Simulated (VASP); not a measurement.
# AgCl (Cm) in VASP: relaxation of cell and atoms with PBE

Aim: the relaxation of cell and atoms of AgCl with PBE.

Everything below comes from runs of VASP 6.6.1. Logs are shortened: lines on timing, memory, paths and dates and some standing lists are left out, and cuts for length are marked.

## (1) The cell of the first run

Symmetry: Cm, No. 8, monoclinic system. The conventional cell has a = 4.872 Å, b = 4.875 Å, c = 5.380 Å, α = 90.00°, β = 90.00°, γ = 90.00°. Ag (site symmetry m) has 8 Ag at 2.53 to 3.51 Å and 8 Cl at 2.53 to 3.51 Å within 3.6 Å. Within 3.2 Å of Ag (site symmetry m) lie 5 Cl at 2.44 to 2.53 Å and 1 Ag at 2.53 Å. Cl (site symmetry m) has 8 Ag at 2.53 to 3.51 Å and 8 Cl at 2.53 to 3.51 Å within 3.6 Å. Cl (site symmetry m) has 5 Ag at 2.44 to 2.53 Å and 1 Cl at 2.53 Å within 3.2 Å.

The cell was generated, and may not be a known phase.

## (2) Relaxation of cell and atoms, PBE

Input file INCAR:

```
PREC     = Accurate       # precision mode
ENCUT    = 630            # plane-wave cutoff, eV
EDIFF    = 1E-7           # SCF threshold, eV
ISMEAR   = 0              # smearing method
SIGMA    = 0.1            # smearing width, eV
LREAL    = False          # projectors in reciprocal space
LASPH    = True           # aspherical terms in the spheres
NELM     = 120            # most SCF steps
ALGO     = Normal         # electronic algorithm
ISIF     = 3              # what is computed and relaxed
LWAVE    = False          # write WAVECAR
LCHARG   = False          # write CHGCAR
GGA      = PE             # functional
IBRION   = 2              # ionic algorithm
NSW      = 90             # ionic steps
EDIFFG   = -0.04          # ionic threshold
GGA_COMPAT= False        
NELMIN   = 4
```

Input file KPOINTS:

```
regular mesh
0
Gamma
  6 6 4
```

Input file POSCAR:

```
AgCl
1.0
    2.4360977600     -2.4376579400      0.0000000000
    2.4360977600      2.4376579400      0.0000000000
    0.0000000000      0.0000000000      5.3800836500
Ag Cl
2 2
Direct
    0.7500000000      0.7500000000      0.4123970000
    0.5000000000      0.5000000000      0.0000000000
    0.2500000000      0.2500000000      0.5876030000
    0.0000000000      0.0000000000      0.0000000000
```

Potentials or basis: VASP PAW PBE potentials, release 64 (Ag_sv_GW, Cl).

The run is started by

```
cat potpaw_PBE.64/Ag_sv_GW/POTCAR potpaw_PBE.64/Cl/POTCAR > POTCAR
mpirun -np 1 vasp_std > vasp.out
```

OUTCAR:

```text
PREC = Accurate
   ENCUT = 630
   EDIFF = 1E-7
   ISMEAR = 0
   LREAL = False
   LASPH = True
   NELM = 120
   ISIF = 3
   GGA = PE
   IBRION = 2
   NSW = 90
   EDIFFG = -0.04
   NELMIN = 4

 ion  position               nearest neighbor table
   1  0.750  0.750  0.412-   2 2.53   4 2.53   3 2.61   3 2.61   3 2.61   3 2.61
   2  0.500  0.500  0.000-   4 2.44   4 2.44   4 2.44   4 2.44   1 2.53   3 2.53
   3  0.250  0.250  0.588-   2 2.53   4 2.53   1 2.61   1 2.61   1 2.61   1 2.61
   4  0.000  0.000  0.000-   2 2.44   2 2.44   2 2.44   2 2.44   3 2.53   1 2.53

  LATTYP: Found a base centered orthorhombic cell.
 ALAT       =     4.8721955200
 B/A-ratio  =     1.0006404423
 C/A-ratio  =     1.1042421487

  Lattice vectors:

 A1 = (   2.4360977600,  -2.4376579400,   0.0000000000)
 A2 = (   2.4360977600,   2.4376579400,   0.0000000000)
 A3 = (   0.0000000000,   0.0000000000,   5.3800836500)

Analysis of symmetry for initial positions (statically):
=====================================================================
 Subroutine PRICEL returns:
 Original cell was already a primitive cell.

 Routine SETGRP: Setting up the symmetry group for a
 base centered orthorhombic supercell.

 Subroutine GETGRP returns: Found  2 space group operations
 (whereof  2 operations were pure point group operations)
 out of a pool of  8 trial point group operations.

The static configuration has the point symmetry C_1h.

Analysis of symmetry for dynamics (positions and initial velocities):
=====================================================================
 Subroutine PRICEL returns:
 Original cell was already a primitive cell.

 Routine SETGRP: Setting up the symmetry group for a
 base centered orthorhombic supercell.

 Subroutine GETGRP returns: Found  2 space group operations
 (whereof  2 operations were pure point group operations)
 out of a pool of  8 trial point group operations.

The dynamic configuration has the point symmetry C_1h.

 Subroutine INISYM returns: Found  2 space group operations
 (whereof  2 operations are pure point group operations),
 and found     1 'primitive' translations

----------------------------------------------------------------------------------------

                                     Primitive cell

  volume of cell :      63.8979

  direct lattice vectors                    reciprocal lattice vectors
     2.436097760 -2.437657940  0.000000000     0.205246279 -0.205114915  0.000000000
     2.436097760  2.437657940  0.000000000     0.205246279  0.205114915  0.000000000
     0.000000000  0.000000000  5.380083650     0.000000000  0.000000000  0.185870716

  length of vectors
     3.446265882  3.446265882  5.380083650     0.290169197  0.290169197  0.185870716

  position of ions in fractional coordinates (direct lattice)
     0.750000000  0.750000000  0.412397000
     0.500000000  0.500000000  0.000000000
     0.250000000  0.250000000  0.587603000
     0.000000000  0.000000000  0.000000000

  ion indices of the primitive-cell ions
   primitive index   ion index
                 1           1
                 2           2
                 3           3
                 4           4

----------------------------------------------------------------------------------------

 KPOINTS: regular mesh

Automatic generation of k-mesh.
 Grid dimensions read from file:
 generate k-points for:    6    6    4

 Generating k-lattice:

  Cartesian coordinates                     Fractional coordinates (reciprocal lattice)
     0.034207713 -0.034185819  0.000000000     0.166666667  0.000000000  0.000000000
     0.034207713  0.034185819  0.000000000     0.000000000  0.166666667  0.000000000
     0.000000000  0.000000000  0.046467679     0.000000000  0.000000000  0.250000000

  Length of vectors
     0.048361533  0.048361533  0.046467679

  Shift w.r.t. Gamma in fractional coordinates (k-lattice)
     0.000000000  0.000000000  0.000000000

 Subroutine IBZKPT returns following result:
 ===========================================

 Found     47 irreducible k-points:

 Following reciprocal coordinates:
            Coordinates               Weight
  0.000000  0.000000  0.000000      1.000000
  0.166667  0.000000  0.000000      4.000000
  0.333333  0.000000  0.000000      4.000000
  0.500000  0.000000  0.000000      2.000000
  0.166667  0.166667  0.000000      2.000000
  0.333333  0.166667  0.000000      4.000000
[... 16 lines left out ...]
 -0.333333 -0.166667  0.250000      4.000000
  0.500000  0.166667  0.250000      4.000000
 [... further k-points ...]
   k-points           NKPTS =     47   k-points in BZ     NKDIM =     47   number of bands    NBANDS=     31
   number of dos      NEDOS =    301   number of ions     NIONS =      4
   total plane-waves  NPLWV =  37632
   dimension x,y,z NGX =    28 NGY =   28 NGZ =   48
   dimension x,y,z NGXF=    56 NGYF=   56 NGZF=   96
   ions per type =               2   2
   NGX,Y,Z   is equivalent  to a cutoff of  13.51, 13.51, 14.83 a.u.
   NGXF,Y,Z  is equivalent  to a cutoff of  27.01, 27.01, 29.66 a.u.
 SYSTEM =  unknown system
   PREC   = accura    normal or accurate (medium, high low for compatibility)
   ISTART =      0    job   : 0-new  1-cont  2-samecut
   ICHARG =      2    charge: 1-file 2-atom 10-const
   ISPIN  =      1    spin polarized calculation?
   LNONCOLLINEAR =      F non collinear calculations
   LSORBIT =      F    spin-orbit coupling
   LASPH  =      T    aspherical Exc in radial PAW
   ENCUT  =  630.0 eV  46.30 Ry    6.80 a.u.   7.05  7.05 11.01*2*pi/ulx,y,z
   NELM   =    120;   NELMIN=  4; NELMDL= -5     # of ELM steps
   EDIFF  = 0.1E-06   stopping-criterion for ELM
   LREAL  =      F    real-space projection
   EDIFFG = -.4E-01   stopping-criterion for IOM
   NSW    =     90    number of steps for IOM
   IBRION =      2    ionic relax: 0-MD 1-quasi-New 2-CG
   NFREE  =      1    steps in history (QN), initial steepest desc. (CG)
   ISIF   =      3    stress and relaxation
   ISYM   =      2    0-nonsym 1-usesym 2-fastsym
   POTIM  = 0.5000    time-step for ionic-motion
   TEBEG  =    0.0;   TEEND  =   0.0 temperature during run
   PSTRESS=    0.0 pullay stress
   NELECT =      52.0000    total number of electrons
   NUPDOWN=      -1.0000    fix difference up-down
   EMIN   =  10.00;   EMAX   =-10.00  energy-range for DOS
   EFERMI =   0.00;   METHOD = LEGACY
   ISMEAR =     0;   SIGMA  =   0.10  broadening in eV -4-tet -1-fermi 0-gaus
   EFERMI_NEDOS =   21; number of points for ismear=-14 and -15
   IALGO  =     38    algorithm
   IMIX   =      4    mixing-type and parameters
     AMIX     =   0.40;   BMIX     =  1.00
     AMIX_MAG =   1.60;   BMIX_MAG =  1.00
  volume/ion in A,a.u.               =      15.97       107.80
  Fermi-wavevector in a.u.,A,eV,Ry     =   1.528435  2.888324 31.784775  2.336115
  Thomas-Fermi vector in A             =   2.636195
   LORBIT       =      0    0 simple, 1 ext, 2 COOP (PROOUT), +10 PAW based schemes
   GGA     = PE    functional components
   LHFCALC =     F    Hartree Fock is set to
   AEXX    =    0.0000 exact exchange contribution
   IVDW    =     0    specifies the selected vdW correction
   LEPSILON=     F    determine dielectric tensor
   LRPA    =     F    only Hartree local field effects (RPA)
 conjugate gradient relaxation of ions
 non-spin polarized calculation
 Gauss-broadening in eV      SIGMA  =   0.10
  energy-cutoff  :      630.00
  volume of cell :       63.90
 maximum number of plane-waves:      2312
   NGX = 15   NGY = 15   NGZ = 23

--------------------------------------- Ionic step        1  -------------------------------------------

 number of electron      52.0000014 magnetization

 Free energy of the ion-electron system (eV)
  ---------------------------------------------------
  ext. energy  EPLUGINS =         0.00000000
  ---------------------------------------------------
  free energy    TOTEN  =        -4.18310457 eV

  energy without entropy =       -4.18285242  energy(sigma->0) =       -4.18297849

 E-fermi :   7.8269     XC(G=0): -11.7347

 val. band max:        7.6765203657   @ k =   0.5000   0.0000   0.5000
 cond. band min:       7.9400772495   @ k =   0.0000   0.0000   0.0000
 fundamental gap:      0.2635568838
 Fermi energy:         7.8268669637

 k-point     1 :       0.0000    0.0000    0.0000
  band No.  band energies     occupation
      1     -84.0346      2.00000
      2     -83.7223      2.00000
      3     -47.6464      2.00000
      4     -47.5542      2.00000
      5     -47.5281      2.00000
      6     -47.2977      2.00000
[... 805 lines left out ...]
     30      14.0116      0.00000
     31      14.2467      0.00000

 [... further k-points ...]
[... 5 lines left out ...]
  --------------------------------------------------------------------------------------
  -------------------------------------------------------------------------------------
  Total       13.8577959     11.2520974     14.1660874      0.0000000      0.0000000     -0.6385457
  in kB      347.4707429    282.1353883    355.2008519      0.0000000      0.0000000    -16.0109122
  external PRESSURE =     328.2689944 kB  Pullay stress =       0.0000000 kB
[... 95 lines left out ...]
  FREE ENERGIE OF THE ION-ELECTRON SYSTEM (eV)
  ---------------------------------------------------
  free  energy   TOTEN  =        -6.1850753104 eV

  energy  without entropy=       -6.1850454184  energy(sigma->0) =       -6.18506036

 E-fermi :   3.9293     XC(G=0): -10.1232

 val. band max:        3.6733006672   @ k =   0.5000   0.0000   0.0000
 cond. band min:       4.1501908803   @ k =   0.0000   0.0000   0.0000
 fundamental gap:      0.4768902131
 Fermi energy:         3.9293140121

 k-point     1 :       0.0000    0.0000    0.0000
  band No.  band energies     occupation
      1     -86.6994      2.00000
      2     -86.4915      2.00000
      3     -50.2588      2.00000
      4     -50.2073      2.00000
      5     -50.2014      2.00000
      6     -50.0657      2.00000
[... 805 lines left out ...]
     30      10.2328      0.00000
     31      10.7424      0.00000

 [... further k-points ...]

[... ionic steps 4 to 15 ...]

--------------------------------------- Ionic step       16  -------------------------------------------

 number of electron      51.9999996 magnetization

------------------------ aborting loop because EDIFF is reached ----------------------------------------
[... 71 lines left out ...]
--------------------------------------- Ionic step       18  -------------------------------------------

 number of electron      51.9999997 magnetization

 Free energy of the ion-electron system (eV)
  ---------------------------------------------------
  ext. energy  EPLUGINS =         0.00000000
  ---------------------------------------------------
  free energy    TOTEN  =        -6.47240582 eV

  energy without entropy =       -6.47240582  energy(sigma->0) =       -6.47240582

 E-fermi :   3.2795     XC(G=0):  -9.7877

 val. band max:        2.7695369866   @ k =   0.5000   0.0000   0.0000
 cond. band min:       3.7252264783   @ k =   0.0000   0.0000   0.0000
 fundamental gap:      0.9556894917
 Fermi energy:         3.2795257312

 k-point     1 :       0.0000    0.0000    0.0000
  band No.  band energies     occupation
      1     -86.9935      2.00000
      2     -86.9510      2.00000
      3     -50.5402      2.00000
      4     -50.5156      2.00000
      5     -50.5084      2.00000
      6     -50.5064      2.00000
[... 805 lines left out ...]
     30       9.4685      0.00000
     31      10.2218      0.00000

 [... further k-points ...]
[... 5 lines left out ...]
  --------------------------------------------------------------------------------------
  -------------------------------------------------------------------------------------
  Total       -0.0380758      0.0022134     -0.0267020      0.0000000      0.0000000     -0.0387162
  in kB       -0.6808398      0.0395790     -0.4774626      0.0000000      0.0000000     -0.6922902
  external PRESSURE =      -0.3729078 kB  Pullay stress =       0.0000000 kB
[... 19 lines left out ...]
  FREE ENERGIE OF THE ION-ELECTRON SYSTEM (eV)
  ---------------------------------------------------
  free  energy   TOTEN  =        -6.4724058192 eV

  energy  without entropy=       -6.4724058192  energy(sigma->0) =       -6.47240582

 reached required accuracy - stopping structural energy minimisation
```

Wall time 19 min (1 thread of Intel Xeon Platinum 8488C (Sapphire Rapids), shared host); peak memory 0.27 GiB.

What came out:

```
Free energy                           : -6.4724 eV
Relaxed volume                        : 22.40 Å³/atom
Relaxed cell                          : a = 3.812 Å, b = 3.812 Å, c = 6.197 Å, α = 92.33°, β = 92.33°, γ = 85.24°
Space group after relaxing (to 0.1 Å) : Cm (No. 8)
Energy gained by relaxing             : 572.3 meV/atom
Ionic steps                           : 18
Pressure after relaxing               : 0.0 GPa
Largest force after relaxing          : 0.034 eV/Å
Band gap on the k mesh                : 0.96 eV (least direct gap 1.26 eV)
```

Forces on the atoms (eV/Å):
```
Ag  -0.011  0.000 -0.007
Ag  -0.017  0.000  0.008
Cl   0.034  0.000  0.004
Cl  -0.006  0.000 -0.004
```

Stress tensor (GPa, compression positive):
```
-0.07  0.00 -0.07
 0.00  0.00  0.00
-0.07  0.00 -0.05
```

Step by step:
| step | energy change (eV) | largest force (eV/Å) | pressure (GPa) | volume (Å³) |
| --- | --- | --- | --- | --- |
| 1 | 0.0000 | 2.6555 | 32.83 | 63.90 |
| 2 | -1.8254 | 0.6980 | -4.96 | 99.16 |
| 3 | -2.0020 | 0.9101 | -0.71 | 86.97 |
| 4 | -2.0027 | 0.8935 | -1.05 | 87.60 |
| 5 | -2.0863 | 0.6617 | -0.35 | 86.62 |
| 6 | -2.1564 | 0.4069 | 1.61 | 84.63 |
| 7 | -2.2041 | 0.3190 | -0.10 | 87.42 |
| 8 | -2.2156 | 0.2799 | -1.20 | 89.67 |
| 9 | -2.2474 | 0.2532 | -0.62 | 88.68 |
| 10 | -2.2651 | 0.2557 | 0.46 | 87.27 |
| 11 | -2.2752 | 0.1402 | 0.07 | 88.24 |
| 12 | -2.2756 | 0.1372 | -0.01 | 88.51 |
| 13 | -2.2822 | 0.0915 | 0.04 | 88.64 |
| 14 | -2.2875 | 0.0575 | 0.20 | 88.86 |
| 15 | -2.2877 | 0.0552 | 0.24 | 88.90 |
| 16 | -2.2881 | 0.0533 | -0.38 | 90.24 |
| 17 | -2.2886 | 0.0404 | -0.11 | 89.65 |
| 18 | -2.2893 | 0.0341 | -0.04 | 89.60 |

Final structure:
```cif
data_structure
_symmetry_space_group_name_H-M 'P 1'
_symmetry_Int_Tables_number 1
_cell_length_a 3.8120
_cell_length_b 3.8120
_cell_length_c 6.1969
_cell_angle_alpha 92.332
_cell_angle_beta 92.332
_cell_angle_gamma 85.237
_cell_volume 89.60
loop_
_atom_site_label
_atom_site_type_symbol
_atom_site_fract_x
_atom_site_fract_y
_atom_site_fract_z
_atom_site_occupancy
Ag1 Ag 0.76234 0.76234 0.42736 1
Ag2 Ag 0.46378 0.46378 0.96647 1
Cl1 Cl 0.32590 0.32590 0.55434 1
Cl2 Cl 0.94798 0.94798 0.05183 1
```

Caveat: the volume moved by over 15 % at a fixed basis, so the end points are rough. A k mesh can miss the band edges.
